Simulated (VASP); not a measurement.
# GaP2 (R-3m) in VASP: relaxation of cell and atoms with PBE

Aim: the relaxation of cell and atoms of GaP2 with PBE.

Program: VASP 6.6.1. These are calculated values, not measurements. Logs are shortened: lines on timing, memory, paths and dates and some standing lists are left out, and cuts for length are marked.

**1. The cell of the first run**

It takes space group R-3m (No. 166, trigonal). Conventional cell: a = 3.700 Å, b = 3.700 Å, c = 29.700 Å, α = 90.00°, β = 90.00°, γ = 120.00°. Within 3.1 Å of Ga (site symmetry 3m) lie 4 P at 2.36 to 2.38 Å. P (site symmetry 3m) has 3 P at 2.25 Å and 1 Ga at 2.36 Å within 3.0 Å. P (site symmetry 3m) has 3 Ga at 2.38 Å and 3 P at 3.19 Å within 3.2 Å.

**2. Relaxation of cell and atoms, PBE**

Contents of INCAR:

```
ALGO = Normal
EDIFF = 1E-6
EDIFFG = -0.08
ENCUT = 600
GGA = PE
IBRION = 2
ISIF = 3
ISMEAR = 0
LASPH = True
LCHARG = False
LREAL = False
LWAVE = False
NELM = 60
NSW = 36
PREC = Accurate
SIGMA = 0.2
```

Contents of KPOINTS:

```
k-points
0
Gamma
  5 5 5
```

Contents of POSCAR:

```
GaP2
1.0
    1.8500000000      1.0680980000      9.9000000000
   -1.8500000000      1.0680980000      9.9000000000
    0.0000000000     -2.1361960000      9.9000000000
Ga P
2 4
Direct
    0.2581000000      0.2581000000      0.2581000000
    0.7419000000      0.7419000000      0.7419000000
    0.1787000000      0.1787000000      0.1787000000
    0.8213000000      0.8213000000      0.8213000000
    0.6268000000      0.6268000000      0.6268000000
    0.3732000000      0.3732000000      0.3732000000
```

Potentials or basis: VASP PAW PBE potentials, release 64 (Ga_d, P).

Launch:

```console
$ cat potpaw_PBE.64/Ga_d/POTCAR potpaw_PBE.64/P/POTCAR > POTCAR
$ mpirun -np 1 vasp_std > vasp.out
```

OUTCAR:

```text
EDIFF = 1E-6
   EDIFFG = -0.08
   ENCUT = 600
   GGA = PE
   IBRION = 2
   ISIF = 3
   ISMEAR = 0
   LASPH = True
   LREAL = False
   NELM = 60
   NSW = 36
   PREC = Accurate

 ion  position               nearest neighbor table
   1  0.258  0.258  0.258-   3 2.36   5 2.38   5 2.38   5 2.38
   2  0.742  0.742  0.742-   4 2.36   6 2.38   6 2.38   6 2.38
   3  0.179  0.179  0.179-   4 2.25   4 2.25   4 2.25   1 2.36
   4  0.821  0.821  0.821-   3 2.25   3 2.25   3 2.25   2 2.36
   5  0.627  0.627  0.627-   1 2.38   1 2.38   1 2.38
   6  0.373  0.373  0.373-   2 2.38   2 2.38   2 2.38

  LATTYP: Found a trigonal (rhomboedric) cell.
 ALAT       =    10.1278493935
 COS(alpha) =     0.9332672558

  Lattice vectors:

 A1 = (   1.8500000000,   1.0680980000,   9.9000000000)
 A2 = (  -1.8500000000,   1.0680980000,   9.9000000000)
 A3 = (   0.0000000000,  -2.1361960000,   9.9000000000)

Analysis of symmetry for initial positions (statically):
=====================================================================
 Subroutine PRICEL returns:
 Original cell was already a primitive cell.

 Routine SETGRP: Setting up the symmetry group for a
 trigonal (rhombohedral) supercell.

 Subroutine GETGRP returns: Found 12 space group operations
 (whereof 12 operations were pure point group operations)
 out of a pool of 12 trial point group operations.

The static configuration has the point symmetry D_3d.

Analysis of symmetry for dynamics (positions and initial velocities):
=====================================================================
 Subroutine PRICEL returns:
 Original cell was already a primitive cell.

 Routine SETGRP: Setting up the symmetry group for a
 trigonal (rhombohedral) supercell.

 Subroutine GETGRP returns: Found 12 space group operations
 (whereof 12 operations were pure point group operations)
 out of a pool of 12 trial point group operations.

The dynamic configuration has the point symmetry D_3d.

 Subroutine INISYM returns: Found 12 space group operations
 (whereof 12 operations are pure point group operations),
 and found     1 'primitive' translations

----------------------------------------------------------------------------------------

                                     Primitive cell

  volume of cell :     117.3733

  direct lattice vectors                    reciprocal lattice vectors
     1.850000000  1.068098000  9.900000000     0.270270270  0.156040613  0.033670034
    -1.850000000  1.068098000  9.900000000    -0.270270270  0.156040613  0.033670034
     0.000000000 -2.136196000  9.900000000     0.000000000 -0.312081226  0.033670034

  length of vectors
    10.127849394 10.127849394 10.127849394     0.313892279  0.313892279  0.313892279

  position of ions in fractional coordinates (direct lattice)
     0.258100000  0.258100000  0.258100000
     0.741900000  0.741900000  0.741900000
     0.178700000  0.178700000  0.178700000
     0.821300000  0.821300000  0.821300000
     0.626800000  0.626800000  0.626800000
     0.373200000  0.373200000  0.373200000

  ion indices of the primitive-cell ions
   primitive index   ion index
                 1           1
                 2           2
                 3           3
                 4           4
                 5           5
                 6           6

----------------------------------------------------------------------------------------

 KPOINTS: k-points

Automatic generation of k-mesh.
 Grid dimensions read from file:
 generate k-points for:    5    5    5

 Generating k-lattice:

  Cartesian coordinates                     Fractional coordinates (reciprocal lattice)
     0.054054054  0.031208123  0.006734007     0.200000000  0.000000000  0.000000000
    -0.054054054  0.031208123  0.006734007     0.000000000  0.200000000  0.000000000
     0.000000000 -0.062416245  0.006734007     0.000000000  0.000000000  0.200000000

  Length of vectors
     0.062778456  0.062778456  0.062778456

  Shift w.r.t. Gamma in fractional coordinates (k-lattice)
     0.000000000  0.000000000  0.000000000

 Subroutine IBZKPT returns following result:
 ===========================================

 Found     19 irreducible k-points:

 Following reciprocal coordinates:
            Coordinates               Weight
  0.000000  0.000000  0.000000      1.000000
  0.200000  0.000000  0.000000      6.000000
  0.400000  0.000000 -0.000000      6.000000
  0.200000  0.200000  0.000000      6.000000
  0.400000  0.200000  0.000000     12.000000
 -0.400000  0.200000  0.000000     12.000000
[... 11 lines left out ...]
  0.400000  0.400000  0.400000      2.000000
 -0.400000  0.400000  0.400000      6.000000
   k-points           NKPTS =     19   k-points in BZ     NKDIM =     19   number of bands    NBANDS=     27
   number of dos      NEDOS =    301   number of ions     NIONS =      6
   total plane-waves  NPLWV = 592704
   dimension x,y,z NGX =    84 NGY =   84 NGZ =   84
   dimension x,y,z NGXF=   168 NGYF=  168 NGZF=  168
   ions per type =               2   4
   NGX,Y,Z   is equivalent  to a cutoff of  13.79, 13.79, 13.79 a.u.
   NGXF,Y,Z  is equivalent  to a cutoff of  27.58, 27.58, 27.58 a.u.
 SYSTEM =  unknown system
   PREC   = accura    normal or accurate (medium, high low for compatibility)
   ISTART =      0    job   : 0-new  1-cont  2-samecut
   ICHARG =      2    charge: 1-file 2-atom 10-const
   ISPIN  =      1    spin polarized calculation?
   LNONCOLLINEAR =      F non collinear calculations
   LSORBIT =      F    spin-orbit coupling
   LASPH  =      T    aspherical Exc in radial PAW
   ENCUT  =  600.0 eV  44.10 Ry    6.64 a.u.  20.23 20.23 20.23*2*pi/ulx,y,z
   NELM   =     60;   NELMIN=  2; NELMDL= -5     # of ELM steps
   EDIFF  = 0.1E-05   stopping-criterion for ELM
   LREAL  =      F    real-space projection
   EDIFFG = -.8E-01   stopping-criterion for IOM
   NSW    =     36    number of steps for IOM
   IBRION =      2    ionic relax: 0-MD 1-quasi-New 2-CG
   NFREE  =      1    steps in history (QN), initial steepest desc. (CG)
   ISIF   =      3    stress and relaxation
   ISYM   =      2    0-nonsym 1-usesym 2-fastsym
   POTIM  = 0.5000    time-step for ionic-motion
   TEBEG  =    0.0;   TEEND  =   0.0 temperature during run
   PSTRESS=    0.0 pullay stress
   NELECT =      46.0000    total number of electrons
   NUPDOWN=      -1.0000    fix difference up-down
   EMIN   =  10.00;   EMAX   =-10.00  energy-range for DOS
   EFERMI =   0.00;   METHOD = LEGACY
   ISMEAR =     0;   SIGMA  =   0.20  broadening in eV -4-tet -1-fermi 0-gaus
   EFERMI_NEDOS =   21; number of points for ismear=-14 and -15
   IALGO  =     38    algorithm
   IMIX   =      4    mixing-type and parameters
     AMIX     =   0.40;   BMIX     =  1.00
     AMIX_MAG =   1.60;   BMIX_MAG =  1.00
  volume/ion in A,a.u.               =      19.56       132.01
  Fermi-wavevector in a.u.,A,eV,Ry     =   1.198039  2.263966 19.528413  1.435298
  Thomas-Fermi vector in A             =   2.333938
   LORBIT       =      0    0 simple, 1 ext, 2 COOP (PROOUT), +10 PAW based schemes
   GGA     = PE    functional components
   LHFCALC =     F    Hartree Fock is set to
   AEXX    =    0.0000 exact exchange contribution
   IVDW    =     0    specifies the selected vdW correction
   LEPSILON=     F    determine dielectric tensor
   LRPA    =     F    only Hartree local field effects (RPA)
 conjugate gradient relaxation of ions
 non-spin polarized calculation
 Gauss-broadening in eV      SIGMA  =   0.20
  energy-cutoff  :      600.00
  volume of cell :      117.37
 maximum number of plane-waves:      3961
 NGX is ok and might be reduce to    84

--------------------------------------- Ionic step        1  -------------------------------------------

 number of electron      45.9999999 magnetization

 Free energy of the ion-electron system (eV)
  ---------------------------------------------------
  ext. energy  EPLUGINS =         0.00000000
  ---------------------------------------------------
  free energy    TOTEN  =       -26.78301029 eV

  energy without entropy =      -26.73514103  energy(sigma->0) =      -26.75907566

------------------------ aborting loop because EDIFF is reached ----------------------------------------

  FORCE on cell =-STRESS in cart. coord.  units (eV):
  Direction    XX          YY          ZZ          XY          YZ          ZX
  --------------------------------------------------------------------------------------
  -------------------------------------------------------------------------------------
  Total        1.1957052      1.1957052      1.8656691      0.0000000     -0.0000000      0.0000000
  in kB       16.3217011     16.3217011     25.4668910      0.0000000     -0.0000000      0.0000000
  external PRESSURE =      19.3700977 kB  Pullay stress =       0.0000000 kB
[... 305 lines left out ...]
  energy  without entropy=      -27.0370592714  energy(sigma->0) =      -27.06712011

--------------------------------------- Ionic step        9  -------------------------------------------

 number of electron      45.9999997 magnetization

 Free energy of the ion-electron system (eV)
  ---------------------------------------------------
  ext. energy  EPLUGINS =         0.00000000
  ---------------------------------------------------
  free energy    TOTEN  =       -27.09853344 eV

  energy without entropy =      -27.03960588  energy(sigma->0) =      -27.06906966

 E-fermi :   4.5443     XC(G=0):  -9.6123

 val. band max:        4.4669527206   @ k =   0.4000   0.4000   0.4000
 cond. band min:       4.5689985364   @ k =   0.4000   0.4000  -0.0000
 fundamental gap:      0.1020458158
 Fermi energy:         4.5442985333

 k-point     1 :       0.0000    0.0000    0.0000
  band No.  band energies     occupation
      1     -10.0329      2.00000
      2      -9.9619      2.00000
      3      -9.8733      2.00000
      4      -9.8733      2.00000
      5      -9.8707      2.00000
      6      -9.8707      2.00000
[... 592 lines left out ...]
  FREE ENERGIE OF THE ION-ELECTRON SYSTEM (eV)
  ---------------------------------------------------
  free  energy   TOTEN  =       -27.0985334437 eV

  energy  without entropy=      -27.0396058835  energy(sigma->0) =      -27.06906966

 reached required accuracy - stopping structural energy minimisation
```

It took 61 min on 1 thread of Intel Xeon Platinum 8259CL at 2.50GHz (Skylake/Cascade Lake), shared host; peak memory 1.2 GiB.

What came out:

| Quantity | Value |
| --- | --- |
| Free energy | -27.0985 eV |
| Relaxed volume | 21.01 Å³/atom |
| Relaxed cell | a = 10.179 Å, b = 10.179 Å, c = 10.179 Å, α = 21.68°, β = 21.68°, γ = 21.68° |
| Space group after relaxing (to 0.1 Å) | R-3m (No. 166) |
| Energy gained by relaxing | 52.6 meV/atom |
| Ionic steps | 9 |
| Pressure after relaxing | -0.1 GPa |
| Largest force after relaxing | 0.040 eV/Å |
| Band gap on the k mesh | zero (bands 23 and 24 overlap by 0.15 eV) |

Forces in eV/Å, atoms in the order of the input:
```
Ga   0.000  0.000 -0.037
Ga   0.000  0.000  0.037
P    0.000  0.000  0.014
P    0.000  0.000 -0.014
P    0.000  0.000 -0.040
P    0.000  0.000  0.040
```

Stress tensor (GPa, compression positive):
```
-0.16  0.00  0.00
 0.00 -0.16  0.00
 0.00  0.00 -0.03
```

Step by step:
```
step  energy change (eV)  largest force (eV/Å)  pressure (GPa)  volume (Å³)
   1              0.0000                1.0000            1.94       117.37
   2             -0.1367                0.6060            0.16       121.44
   3             -0.2070                0.4931           -1.54       126.86
   4             -0.2889                0.1706            0.23       124.51
   5             -0.2965                0.0943            0.99       123.61
   6             -0.3103                0.1640           -0.27       125.86
   7             -0.3109                0.1209           -0.08       125.47
   8             -0.3142                0.0815           -0.10       125.74
   9             -0.3155                0.0396           -0.11       126.07
```

Final structure:
```
CELL_PARAMETERS angstrom
1.91383 1.10495 9.93576
-1.91383 1.10495 9.93576
0.00000 -2.20990 9.93576
ATOMIC_POSITIONS crystal
Ga 0.26470 0.26470 0.26470
Ga 0.73530 0.73530 0.73530
P 0.18080 0.18080 0.18080
P 0.81920 0.81920 0.81920
P 0.62128 0.62128 0.62128
P 0.37872 0.37872 0.37872
```

Caveat: the k points lie up to 0.38 Å⁻¹ apart in the final cell; semilocal functionals underestimate gaps, and a narrow one can read as zero; the relaxation stopped at a loose force limit of 0.08 eV/Å, so its end isn't a converged minimum.

The gap in the log of VASP goes by the Fermi energy; the results here count the filled bands.